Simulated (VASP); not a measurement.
Write the native input for VASP 6.6.1 that does the following.

```
Task                   : single point
Functional             : PBE
Potentials or basis    : VASP PAW PBE potentials, release 64 (W_sv, C)
Cutoff                 : 600 eV
k mesh                 : 9 × 9 × 8
Occupations            : gaussian, width 0.1 eV
Spin                   : no spin polarisation
Dipole correction      : no
Further INCAR settings : ALGO = Normal; EDIFF = 1e-06; NBANDS = 16
```

The structure of WC lies in POSCAR:

```
WC
1.0
    2.9226611765      0.0000000000      0.0000000000
   -1.4613305883      2.5310988255      0.0000000000
    0.0000000000      0.0000000000      2.8463861610
W C
1 1
Direct
    0.0000000000      0.0000000000      0.0000000000
    0.3333333333      0.6666666667      0.5000000000
```

One way to write it, as run:

INCAR

```
PREC = Accurate
ENCUT = 600
EDIFF = 1E-6
ISMEAR = 0
SIGMA = 0.1
LREAL = F
LASPH = T
NELM = 120
ALGO = Normal
ISIF = 2
LWAVE = F
LCHARG = F
GGA = PE
NBANDS = 16
GGA_COMPAT = F
```

KPOINTS

```
Automatic mesh
0
Gamma
  9 9 8
```

Potentials or basis: VASP PAW PBE potentials, release 64 (W_sv, C).

The run is started by

```console
$ cat potpaw_PBE.64/W_sv/POTCAR potpaw_PBE.64/C/POTCAR > POTCAR
$ mpirun -np 1 vasp_std > vasp.out
```

Results of the run:

```
Pressure               : 1.0 GPa
Band gap on the k mesh : zero (bands 9 and 10 overlap by 1.19 eV)
```

Caveat: spin-orbit coupling is left out, which moves the levels of the heavy elements.

It took 14 s on 1 thread of Intel Xeon 8481C (shared host), peak memory 0.16 GiB.
